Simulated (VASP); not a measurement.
# Mg in VASP: notebook, part 2 of 2

VASP 6.6.1. Earlier steps stand in the parts before.

### Step 4. Single point, PBE

INCAR

```
SYSTEM = Mg
PREC = Accurate
ENCUT = 520
EDIFF = 1E-7
ISMEAR = 0
SIGMA = 0.1
LREAL = Auto
LASPH = .True.
NELM = 80
ALGO = Normal
ISIF = 2
LWAVE = .False.
LCHARG = .False.
LDIPOL = .True.
IDIPOL = 3
DIPOL = 0.5 0.5 0.354
GGA = PE
NBANDS = 31
```

KPOINTS

```
regular mesh
0
Gamma
  6 6 1
  0 0 0
```

POSCAR

```
Mg
1.0
    6.4201385733      0.0000000000      0.0000000000
   -3.2100692866      5.5600031003      0.0000000000
    0.0000000000      0.0000000000     23.2147784448
Mg
17
Direct
    0.3333333333      0.1666666667      0.1723040351
    0.3333333333      0.6666666667      0.1723040351
    0.8333333333      0.1666666667      0.1723040351
    0.8333333333      0.6666666667      0.1723040351
    0.1666666667      0.3333333333      0.2829644269
    0.1666666667      0.8333333333      0.2829644269
    0.6666666667      0.3333333333      0.2829644269
    0.6666666667      0.8333333333      0.2829644269
    0.3333333333      0.1666666667      0.3920793236
    0.3333333333      0.6666666667      0.3920793236
    0.8333333333      0.1666666667      0.3920793236
    0.8333333333      0.6666666667      0.3920793236
    0.1666666667      0.3333333333      0.5046258991
    0.1666666667      0.8333333333      0.5046258991
    0.6666666667      0.3333333333      0.5046258991
    0.6666666667      0.8333333333      0.5046258991
    0.4166666667      0.5000000000      0.6144658195
```

Potentials or basis: VASP PAW PBE potentials, release 64 (Mg).

Started as:

```bash
$ cat potpaw_PBE.64/Mg/POTCAR > POTCAR
$ mpirun -np 1 vasp_std > vasp.out
```

OUTCAR:

```text
SYSTEM = Mg
   PREC = Accurate
   ENCUT = 520
   EDIFF = 1E-7
   ISMEAR = 0
   LREAL = Auto
   LASPH = .True.
   NELM = 80
   ISIF = 2
   GGA = PE

 ion  position               nearest neighbor table
   1  0.333  0.167  0.172-   5 3.17   6 3.17   7 3.17   2 3.21   2 3.21   3 3.21   3 3.21   4 3.21
                             4 3.21
   2  0.333  0.667  0.172-   6 3.17   5 3.17   8 3.17   1 3.21   1 3.21   4 3.21   4 3.21   3 3.21
                             3 3.21
   3  0.833  0.167  0.172-   7 3.17   8 3.17   5 3.17   4 3.21   4 3.21   1 3.21   1 3.21   2 3.21
                             2 3.21
   4  0.833  0.667  0.172-   8 3.17   7 3.17   6 3.17   3 3.21   3 3.21   2 3.21   2 3.21   1 3.21
                             1 3.21
   5  0.167  0.333  0.283-   9 3.14  10 3.14  11 3.14   1 3.17   2 3.17   3 3.17   6 3.21   6 3.21
                             7 3.21   7 3.21   8 3.21   8 3.21
   6  0.167  0.833  0.283-  10 3.14   9 3.14  12 3.14   2 3.17   1 3.17   4 3.17   5 3.21   5 3.21
                             8 3.21   8 3.21   7 3.21   7 3.21
   7  0.667  0.333  0.283-  11 3.14  12 3.14   9 3.14   3 3.17   4 3.17   1 3.17   8 3.21   8 3.21
                             5 3.21   5 3.21   6 3.21   6 3.21
   8  0.667  0.833  0.283-  12 3.14  11 3.14  10 3.14   4 3.17   3 3.17   2 3.17   7 3.21   7 3.21
                             6 3.21   6 3.21   5 3.21   5 3.21
   9  0.333  0.167  0.392-   5 3.14   6 3.14   7 3.14  13 3.20  14 3.20  15 3.20  10 3.21  10 3.21
                            11 3.21  11 3.21  12 3.21  12 3.21
  10  0.333  0.667  0.392-   6 3.14   5 3.14   8 3.14  14 3.20  13 3.20  16 3.20   9 3.21   9 3.21
                            12 3.21  12 3.21  11 3.21  11 3.21
  11  0.833  0.167  0.392-   7 3.14   8 3.14   5 3.14  15 3.20  16 3.20  13 3.20  12 3.21  12 3.21
                             9 3.21   9 3.21  10 3.21  10 3.21
  12  0.833  0.667  0.392-   8 3.14   7 3.14   6 3.14  16 3.20  15 3.20  14 3.20  11 3.21  11 3.21
                            10 3.21  10 3.21   9 3.21   9 3.21
  13  0.167  0.333  0.505-  17 2.92   9 3.20  10 3.20  11 3.20  14 3.21  14 3.21  15 3.21  15 3.21
                            16 3.21  16 3.21
  14  0.167  0.833  0.505-  10 3.20   9 3.20  12 3.20  13 3.21  13 3.21  16 3.21  16 3.21  15 3.21
                            15 3.21
  15  0.667  0.333  0.505-  11 3.20  12 3.20   9 3.20  16 3.21  16 3.21  13 3.21  13 3.21  14 3.21
                            14 3.21  17 3.46
  16  0.667  0.833  0.505-  17 3.20  12 3.20  11 3.20  10 3.20  15 3.21  15 3.21  14 3.21  14 3.21
[... 207 lines left out ...]

 Free energy of the ion-electron system (eV)
  ---------------------------------------------------
  ext. energy  EPLUGINS =         0.00000000
  ---------------------------------------------------
  free energy    TOTEN  =       -22.11174001 eV

  energy without entropy =      -22.03255908  energy(sigma->0) =      -22.07214954

 E-fermi :  -0.5572     XC(G=0):  -4.8951

 val. band max:       -0.5734501438   @ k =   0.1667  -0.0000   0.0000
 cond. band min:      -0.5571500847   @ k =   0.3333   0.1667   0.0000
 fundamental gap:      0.0163000590
 Fermi energy:        -0.5572043801

 k-point     1 :       0.0000    0.0000    0.0000
  band No.  band energies     occupation
      1      -7.1960      2.00000
      2      -6.4116      2.00000
      3      -5.2241      2.00000
      4      -3.6951      2.00000
      5      -2.5196      2.00000
      6      -2.4606      2.00000
[... 629 lines left out ...]
     28       1.9750      0.00000
     29       2.5137      0.00000
 [bands above 29 left out]

------------------------ aborting loop because EDIFF is reached ----------------------------------------

 vacuum level on the upper side and lower side of the slab       (xc-potential included)        -0.569        -0.058

  FORCE on cell =-STRESS in cart. coord.  units (eV):
  Direction    XX          YY          ZZ          XY          YZ          ZX
  --------------------------------------------------------------------------------------
  -------------------------------------------------------------------------------------
  Total       -3.7515621     -3.6884924      1.0350904      0.4024408      0.1679726      0.3169592
  in kB       -7.2533519     -7.1314115      2.0012663      0.7780877      0.3247619      0.6128157
  external PRESSURE =      -4.1278324 kB  Pullay stress =       0.0000000 kB

 VOLUME and BASIS-vectors are now :
 -----------------------------------------------------------------------------
  energy-cutoff  :      520.00
  volume of cell :      828.67
      direct lattice vectors                 reciprocal lattice vectors
     6.420138573  0.000000000  0.000000000     0.155759878  0.089928007  0.000000000
    -3.210069287  5.560003100  0.000000000     0.000000000  0.179856015  0.000000000
     0.000000000  0.000000000 23.214778445     0.000000000  0.000000000  0.043076009

 POSITION                                       TOTAL-FORCE (eV/Angst)
 -----------------------------------------------------------------------------------
      1.60503      0.92667      4.00000        -0.007521      0.029106     -0.055355
     -0.00000      3.70667      4.00000         0.022530     -0.021281     -0.053636
      4.81510      0.92667      4.00000         0.003515      0.003619     -0.054763
      3.21007      3.70667      4.00000        -0.021699     -0.011662     -0.051466
      0.00000      1.85333      6.56896         0.001127     -0.000521      0.005284
     -1.60503      4.63334      6.56896        -0.000566     -0.001320     -0.060520
[... 9 lines left out ...]
      1.60503      4.63334     11.71478         0.023830      0.098602     -0.002371
      1.07002      2.78000     14.26469         0.118754      0.069051     -0.001210
 -----------------------------------------------------------------------------------
    total drift:                               -0.000015      0.000013      0.008106

  FREE ENERGIE OF THE ION-ELECTRON SYSTEM (eV)
  ---------------------------------------------------
  free  energy   TOTEN  =       -22.1117400097 eV

  energy  without entropy=      -22.0325590772  energy(sigma->0) =      -22.07214954

 vacuum level on the upper side and lower side of the slab         2.385         2.902
```

OSZICAR:

```text
N       E                     dE             d eps       ncg     rms          rms(c)
DAV:   1     0.651006260280E+02    0.65101E+02   -0.84869E+03  1240   0.721E+02
DAV:   2    -0.187714780551E+02   -0.83872E+02   -0.77391E+02  1598   0.948E+01
DAV:   3    -0.233056821076E+02   -0.45342E+01   -0.43978E+01  1633   0.209E+01
[... 16 lines left out ...]
DAV:  20    -0.221117382577E+02   -0.76032E-05   -0.15093E-06  1376   0.436E-03    0.732E-04
DAV:  21    -0.221117395028E+02   -0.12451E-05   -0.34243E-07  1527   0.205E-03    0.599E-04
DAV:  22    -0.221117397355E+02   -0.23268E-06   -0.67548E-08  1115   0.783E-04    0.431E-04
DAV:  23    -0.221117398682E+02   -0.13269E-06   -0.30643E-08  1024   0.580E-04    0.226E-04
DAV:  24    -0.221117399855E+02   -0.11729E-06   -0.37544E-08  1033   0.574E-04    0.730E-05
DAV:  25    -0.221117400097E+02   -0.24195E-07   -0.78202E-09   963   0.332E-04
   1 F= -.22111740E+02 E0= -.22072150E+02  d E =-.791809E-01
```

stdout:

```text
POSCAR found type information on POSCAR Mg
 POSCAR found :  1 types and      17 ions
 scaLAPACK will be used
 LDA part: xc-table for (Slater+PW92), standard interpolation
 POSCAR, INCAR and KPOINTS ok, starting setup
 FFT: planning ... GRIDC
 FFT: planning ... GRID_SOFT
 FFT: planning ... GRID
 WAVECAR not read
 entering main loop
```

It took 11 min on 1 thread of Intel Xeon 6975P-C (Granite Rapids), shared host; peak memory 0.91 GiB.

Results:

- Free energy: -22.1117 eV
- Largest force: 0.363 eV/Å
- Band gap on the k mesh: zero (bands 17 and 18 overlap by 0.70 eV)

Forces in eV/Å, atoms in the order of the input:
```
Mg  -0.008  0.029 -0.055
Mg   0.023 -0.021 -0.054
Mg   0.004  0.004 -0.055
Mg  -0.022 -0.012 -0.051
Mg   0.001 -0.001  0.005
Mg  -0.001 -0.001 -0.061
Mg   0.000  0.005 -0.013
Mg   0.005 -0.002 -0.004
Mg   0.003 -0.006  0.107
Mg  -0.002  0.006  0.120
Mg  -0.012 -0.002  0.049
Mg   0.004  0.005  0.095
Mg  -0.185 -0.156 -0.270
Mg   0.020 -0.003  0.108
Mg   0.027 -0.012  0.083
Mg   0.024  0.099 -0.002
Mg   0.119  0.069 -0.001
```

### Step 5. Summary

```tsv
cell	gap on the mesh (eV)	largest force (eV/Å)
as given, atomic positions A	none	0.24
as given, atomic positions B	none	0.36
as given, atomic positions C	none	0.36
```

Alike in all rows: task single point; level PBE; potentials or basis VASP PAW PBE potentials, release 64 (Mg); no spin polarisation; k mesh 6 × 6 × 1; cutoff (eV) 520; smearing gaussian 0.1 eV.

Total energies depend on the potentials used, so only differences within one code and one set of settings carry meaning.

The gap in the log of VASP goes by the Fermi energy; the results here count the filled bands.